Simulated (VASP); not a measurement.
Here is a VASP 6.6.1 calculation.

The input INCAR:

```
SYSTEM = GeF2
  PREC = Accurate
  ENCUT = 600
  EDIFF = 1E-6
  ISMEAR = -1
  SIGMA = 0.02
  LREAL = .FALSE.
  LASPH = .TRUE.
  NELM = 120
  ALGO = Normal
  ISIF = 2
  LWAVE = .FALSE.
  LCHARG = .TRUE.
  LELF = .TRUE.
  LVHAR = .TRUE.
  NBANDS = 21
  GGA_COMPAT = .FALSE.
```

Contents of KPOINTS:

```
Automatic mesh
0
G
  6 6 5
  0 0 0
```

The input POSCAR:

```
GeF2
1.0
    3.5426934501      0.0000000000      0.0000000000
   -1.7713467251      3.0680625256      0.0000000000
    0.0000000000      0.0000000000      3.8522971179
Ge F
1 2
Direct
    0.0000000000      0.0000000000      0.0000000000
    0.3333333333      0.6666666667      0.2407496428
    0.6666666667      0.3333333333      0.7592503572
```

Potentials or basis: VASP PAW LDA potentials, release 64 (Ge_d, F).

Run with:

```console
$ cat potpaw_LDA.64/Ge_d/POTCAR potpaw_LDA.64/F/POTCAR > POTCAR
$ mpirun -np 1 vasp_std > vasp.out
```

(1) Predict the pressure.

(2) What does it give for the band gap on the k mesh?

(3) Predict the largest force.

Answers

(1) -1.2 GPa.

(2) 1.92 eV (least direct gap 3.40 eV).

(3) 0.048 eV/Å.

Timing: the LDA single point behind this (3 atoms in its input) took 16 s of wall time on one MPI rank of Intel Xeon 8259CL. The host was shared with other jobs, which can slow a run.
